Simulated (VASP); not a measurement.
# Mg (Fm-3m) in VASP: notebook

Mg is run at these levels: r2SCAN; tasks: single point, relaxation of cell and atoms.

Everything below comes from runs of VASP 6.6.1. Logs are shortened: lines on timing, memory, paths and dates and some standing lists are left out, and cuts for length are marked.

## (1) The cell of the first run

The structure is cubic, space group Fm-3m (No. 225). Conventional cell: a = 4.425 Å, b = 4.425 Å, c = 4.425 Å, α = 90.00°, β = 90.00°, γ = 90.00°. Mg (site symmetry m-3m) has 12 Mg at 3.13 Å within 4.1 Å.

## (2) Single point, r2SCAN

The input, POSCAR:

```
Mg
1.0
    0.0000000000      2.2122725257      2.2122725257
    2.2122725257      0.0000000000      2.2122725257
    2.2122725257      2.2122725257      0.0000000000
Mg
1
Direct
    0.0000000000      0.0000000000      0.0000000000
```

The input, INCAR.step1:

```
ALGO = Normal
EDIFF = 1E-4
ENCUT = 520
GGA = PE
ISMEAR = 0
LASPH = T
LCHARG = F
LREAL = F
LWAVE = T
NBANDS = 7
NELM = 60
PREC = Accurate
SIGMA = 0.1
```

The input, INCAR.step2:

```
ALGO = Normal
EDIFF = 1E-7
ENCUT = 520
ISIF = 2
ISMEAR = 0
ISTART = 1
LASPH = T
LCHARG = F
LMIXTAU = T
LREAL = F
LWAVE = F
METAGGA = R2SCAN
NBANDS = 7
NELM = 60
PREC = Accurate
SIGMA = 0.1
```

The input, KPOINTS:

```
k-points
0
Gamma
  8 8 8
```

Potentials or basis: VASP PAW PBE potentials, release 64 (Mg).

On the command line:

```bash
$ cat potpaw_PBE.64/Mg/POTCAR > POTCAR
$ cp INCAR.step1 INCAR
$ mpirun -np 1 vasp_std > vasp.out
$ cp INCAR.step2 INCAR
$ mpirun -np 1 vasp_std > vasp.out
```

OUTCAR:

```text
EDIFF = 1E-7
   ENCUT = 520
   ISIF = 2
   ISMEAR = 0
   ISTART = 1
   LASPH = T
   LREAL = F
   METAGGA = R2SCAN
   NELM = 60
   PREC = Accurate

 ion  position               nearest neighbor table
   1  0.000  0.000  0.000-

  LATTYP: Found a face centered cubic cell.
 ALAT       =     4.4245450514

  Lattice vectors:

 A1 = (   0.0000000000,   2.2122725257,   2.2122725257)
 A2 = (   2.2122725257,   0.0000000000,   2.2122725257)
 A3 = (   2.2122725257,   2.2122725257,   0.0000000000)

Analysis of symmetry for initial positions (statically):
[... 5 lines left out ...]
 face centered cubic supercell.

 Subroutine GETGRP returns: Found 48 space group operations
 (whereof 48 operations were pure point group operations)
 out of a pool of 48 trial point group operations.

The static configuration has the point symmetry O_h .

Analysis of symmetry for dynamics (positions and initial velocities):
[... 5 lines left out ...]
 face centered cubic supercell.

 Subroutine GETGRP returns: Found 48 space group operations
 (whereof 48 operations were pure point group operations)
 out of a pool of 48 trial point group operations.

The dynamic configuration has the point symmetry O_h .

 Subroutine INISYM returns: Found 48 space group operations
 (whereof 48 operations are pure point group operations),
 and found     1 'primitive' translations

----------------------------------------------------------------------------------------

                                     Primitive cell

  volume of cell :      21.6544

  direct lattice vectors                    reciprocal lattice vectors
     0.000000000  2.212272526  2.212272526    -0.226011938  0.226011938  0.226011938
     2.212272526  0.000000000  2.212272526     0.226011938 -0.226011938  0.226011938
     2.212272526  2.212272526  0.000000000     0.226011938  0.226011938 -0.226011938

  length of vectors
     3.128625810  3.128625810  3.128625810     0.391464159  0.391464159  0.391464159

  position of ions in fractional coordinates (direct lattice)
     0.000000000  0.000000000  0.000000000

  ion indices of the primitive-cell ions
   primitive index   ion index
                 1           1

----------------------------------------------------------------------------------------

 KPOINTS: k-points

Automatic generation of k-mesh.
 Grid dimensions read from file:
 generate k-points for:    8    8    8

 Generating k-lattice:

  Cartesian coordinates                     Fractional coordinates (reciprocal lattice)
    -0.028251492  0.028251492  0.028251492     0.125000000  0.000000000  0.000000000
     0.028251492 -0.028251492  0.028251492     0.000000000  0.125000000  0.000000000
     0.028251492  0.028251492 -0.028251492     0.000000000  0.000000000  0.125000000

  Length of vectors
     0.048933020  0.048933020  0.048933020

  Shift w.r.t. Gamma in fractional coordinates (k-lattice)
     0.000000000  0.000000000  0.000000000

 Subroutine IBZKPT returns following result:
 ===========================================

 Found     29 irreducible k-points:

 Following reciprocal coordinates:
            Coordinates               Weight
  0.000000  0.000000  0.000000      1.000000
  0.125000  0.000000  0.000000      8.000000
  0.250000  0.000000  0.000000      8.000000
  0.375000  0.000000  0.000000      8.000000
  0.500000  0.000000  0.000000      4.000000
  0.125000  0.125000  0.000000      6.000000
[... 16 lines left out ...]
  0.500000  0.250000  0.125000     48.000000
 -0.375000  0.250000  0.125000     24.000000
 [... further k-points ...]
   k-points           NKPTS =     29   k-points in BZ     NKDIM =     29   number of bands    NBANDS=      7
   number of dos      NEDOS =    301   number of ions     NIONS =      1
   total plane-waves  NPLWV =  13824
   dimension x,y,z NGX =    24 NGY =   24 NGZ =   24
   dimension x,y,z NGXF=    48 NGYF=   48 NGZF=   48
   ions per type =               1
   NGX,Y,Z   is equivalent  to a cutoff of  12.75, 12.75, 12.75 a.u.
   NGXF,Y,Z  is equivalent  to a cutoff of  25.51, 25.51, 25.51 a.u.
 SYSTEM =  unknown system
   PREC   = accura    normal or accurate (medium, high low for compatibility)
   ISTART =      1    job   : 0-new  1-cont  2-samecut
   ICHARG =      0    charge: 1-file 2-atom 10-const
   ISPIN  =      1    spin polarized calculation?
   LNONCOLLINEAR =      F non collinear calculations
   LSORBIT =      F    spin-orbit coupling
   LASPH  =      T    aspherical Exc in radial PAW
   ENCUT  =  520.0 eV  38.22 Ry    6.18 a.u.   5.82  5.82  5.82*2*pi/ulx,y,z
   NELM   =     60;   NELMIN=  2; NELMDL=  0     # of ELM steps
   EDIFF  = 0.1E-06   stopping-criterion for ELM
   LREAL  =      F    real-space projection
   EDIFFG = 0.1E-05   stopping-criterion for IOM
   NSW    =      0    number of steps for IOM
   IBRION =     -1    ionic relax: 0-MD 1-quasi-New 2-CG
   NFREE  =      0    steps in history (QN), initial steepest desc. (CG)
   ISIF   =      2    stress and relaxation
   ISYM   =      2    0-nonsym 1-usesym 2-fastsym
   POTIM  = 0.5000    time-step for ionic-motion
   TEBEG  =    0.0;   TEEND  =   0.0 temperature during run
   PSTRESS=    0.0 pullay stress
   NELECT =       2.0000    total number of electrons
   NUPDOWN=      -1.0000    fix difference up-down
   EMIN   =  10.00;   EMAX   =-10.00  energy-range for DOS
   EFERMI =   0.00;   METHOD = LEGACY
   ISMEAR =     0;   SIGMA  =   0.10  broadening in eV -4-tet -1-fermi 0-gaus
   EFERMI_NEDOS =   21; number of points for ismear=-14 and -15
   IALGO  =     38    algorithm
   IMIX   =      4    mixing-type and parameters
     AMIX     =   0.40;   BMIX     =  1.00
     AMIX_MAG =   1.60;   BMIX_MAG =  1.00
  volume/ion in A,a.u.               =      21.65       146.13
  Fermi-wavevector in a.u.,A,eV,Ry     =   0.740008  1.398412  7.450704  0.547611
  Thomas-Fermi vector in A             =   1.834307
   LORBIT       =      0    0 simple, 1 ext, 2 COOP (PROOUT), +10 PAW based schemes
   METAGGA = R2SCAN    functional components
   LHFCALC =     F    Hartree Fock is set to
   AEXX    =    0.0000 exact exchange contribution
   IVDW    =     0    specifies the selected vdW correction
   LEPSILON=     F    determine dielectric tensor
   LRPA    =     F    only Hartree local field effects (RPA)
 non-spin polarized calculation
 Gauss-broadening in eV      SIGMA  =   0.10
  energy-cutoff  :      520.00
  volume of cell :       21.65
 maximum number of plane-waves:       604
   NGX = 11   NGY = 11   NGZ = 11

 number of electron       2.0000000 magnetization

 Free energy of the ion-electron system (eV)
  ---------------------------------------------------
  ext. energy  EPLUGINS =         0.00000000
  ---------------------------------------------------
  free energy    TOTEN  =        -4.12500182 eV

  energy without entropy =       -4.11986282  energy(sigma->0) =       -4.12243232

 E-fermi :   2.6923     XC(G=0):  -9.2331

 val. band max:        2.6505850954   @ k =  -0.3750   0.2500   0.1250
 cond. band min:       2.7109446637   @ k =   0.5000   0.1250   0.0000
 fundamental gap:      0.0603595683
 Fermi energy:         2.6922802894

 k-point     1 :       0.0000    0.0000    0.0000
  band No.  band energies     occupation
      1      -4.6973      2.00000
      2      16.5128      0.00000
      3      16.5128      0.00000
      4      16.5128      0.00000
      5      18.9780      0.00000
      6      19.0911      0.00000
      7      19.0911      0.00000

 k-point     2 :       0.1250    0.0000    0.0000
  band No.  band energies     occupation
      1      -4.3135      2.00000
      2      12.7780      0.00000
      3      15.9565      0.00000
      4      15.9565      0.00000
      5      18.5767      0.00000
      6      20.2734      0.00000
      7      20.2734      0.00000

 k-point     3 :       0.2500    0.0000    0.0000
  band No.  band energies     occupation
      1      -3.1714      2.00000
      2       8.4204      0.00000
      3      15.3484      0.00000
      4      15.3484      0.00000
      5      17.9185      0.00000
      6      19.0457      0.00000
      7      19.0457      0.00000

 k-point     4 :       0.3750    0.0000    0.0000
  band No.  band energies     occupation
      1      -1.3017      2.00000
      2       4.5793      0.00000
      3      15.1856      0.00000
      4      15.1856      0.00000
      5      17.3560      0.00000
      6      17.3560      0.00000
      7      17.6757      0.00000

 k-point     5 :       0.5000    0.0000    0.0000
  band No.  band energies     occupation
      1       0.9160      2.00000
      2       1.7017      2.00000
      3      15.2876      0.00000
      4      15.2876      0.00000
      5      16.6281      0.00000
      6      16.6281      0.00000
      7      17.7164      0.00000

 k-point     6 :       0.1250    0.1250    0.0000
  band No.  band energies     occupation
      1      -4.1858      2.00000
      2      13.9827      0.00000
      3      14.4895      0.00000
      4      14.4895      0.00000
      5      17.3205      0.00000
      6      19.1317      0.00000
      7      21.9734      0.00000

 k-point     7 :       0.2500    0.1250    0.0000
  band No.  band energies     occupation
      1      -3.2975      2.00000
      2      10.0536      0.00000
      3      13.5737      0.00000
      4      14.3597      0.00000
      5      16.0418      0.00000
      6      18.8274      0.00000
      7      21.7690      0.00000
[... 121 lines left out ...]
 k-point    20 :      -0.3750    0.3750    0.0000
  band No.  band energies     occupation
      1       3.5610      0.00000
      2       3.8024      0.00000
      3       5.3569      0.00000
      4      11.5855      0.00000
      5      12.8406      0.00000
      6      19.9474      0.00000
      7      25.3291      0.00000

 k-point    21 :       0.5000    0.5000    0.0000
  band No.  band energies     occupation
      1       2.6418      1.52496
      2       3.8637      0.00000
      3       9.4944      0.00000
      4      10.7344      0.00000
      5      10.7344      0.00000
      6      14.3406      0.00000
      7      29.0645      0.00000

 k-point    22 :       0.3750    0.2500    0.1250
  band No.  band energies     occupation
      1      -2.1681      2.00000
      2       8.6578      0.00000
      3      10.2244      0.00000
      4      13.4329      0.00000
      5      16.1801      0.00000
      6      18.7008      0.00000
      7      20.8490      0.00000

 k-point    23 :       0.5000    0.2500    0.1250
  band No.  band energies     occupation
      1      -0.3206      2.00000
      2       5.4382      0.00000
      3       9.4196      0.00000
      4      11.6676      0.00000
      5      16.9922      0.00000
      6      18.9825      0.00000
      7      21.1496      0.00000

 k-point    24 :      -0.3750    0.2500    0.1250
  band No.  band energies     occupation
      1       1.8569      2.00000
      2       2.6506      1.44458
      3       9.4775      0.00000
      4      10.8870      0.00000
      5      17.7051      0.00000
      6      17.7443      0.00000
      7      24.3533      0.00000

 [... further k-points ...]
[... 5 lines left out ...]
  --------------------------------------------------------------------------------------
  -------------------------------------------------------------------------------------
  Total        0.2391112      0.2391112      0.2391112     -0.0000000      0.0000000      0.0000000
  in kB       17.6915022     17.6915022     17.6915022     -0.0000000      0.0000000      0.0000000
  external PRESSURE =      17.6915022 kB  Pullay stress =       0.0000000 kB

 VOLUME and BASIS-vectors are now :
 -----------------------------------------------------------------------------
  energy-cutoff  :      520.00
  volume of cell :       21.65
      direct lattice vectors                 reciprocal lattice vectors
     0.000000000  2.212272526  2.212272526    -0.226011938  0.226011938  0.226011938
     2.212272526  0.000000000  2.212272526     0.226011938 -0.226011938  0.226011938
     2.212272526  2.212272526  0.000000000     0.226011938  0.226011938 -0.226011938

 POSITION                                       TOTAL-FORCE (eV/Angst)
 -----------------------------------------------------------------------------------
      0.00000      0.00000      0.00000         0.000000      0.000000     -0.000000
 -----------------------------------------------------------------------------------
    total drift:                               -0.000000      0.000000     -0.000000

  FREE ENERGIE OF THE ION-ELECTRON SYSTEM (eV)
  ---------------------------------------------------
  free  energy   TOTEN  =        -4.1250018206 eV

  energy  without entropy=       -4.1198628237  energy(sigma->0) =       -4.12243232
```

Wall time 18 s (1 thread of AMD EPYC 7R13 (Zen 3), shared host); peak memory 0.11 GiB.

Results:

| Quantity | Value |
| --- | --- |
| Free energy | -4.1250 eV |
| Pressure | 1.8 GPa |
| Band gap on the k mesh | zero (band 1 reaches 4.48 eV, above the bottom of band 2 at 1.70 eV) |

Levels at points of the mesh, in eV from the Fermi level:
| k point | band 1 | band 2 | band 3 | band 4 | band 5 | band 6 |
| --- | --- | --- | --- | --- | --- | --- |
| (0.00, 0.00, 0.00) | -7.39 | 13.82 | 13.82 | 13.82 | 16.29 | 16.40 |
| (0.50, 0.00, 0.00) | -1.78 | -0.99 | 12.60 | 12.60 | 13.94 | 13.94 |
| (0.50, 0.50, 0.00) | -0.05 | 1.17 | 6.80 | 8.04 | 8.04 | 11.65 |

Caveat: the PAW data sets were made with another functional, which shifts forces and pressure a little.

(Part 1 of 2 ends here.)
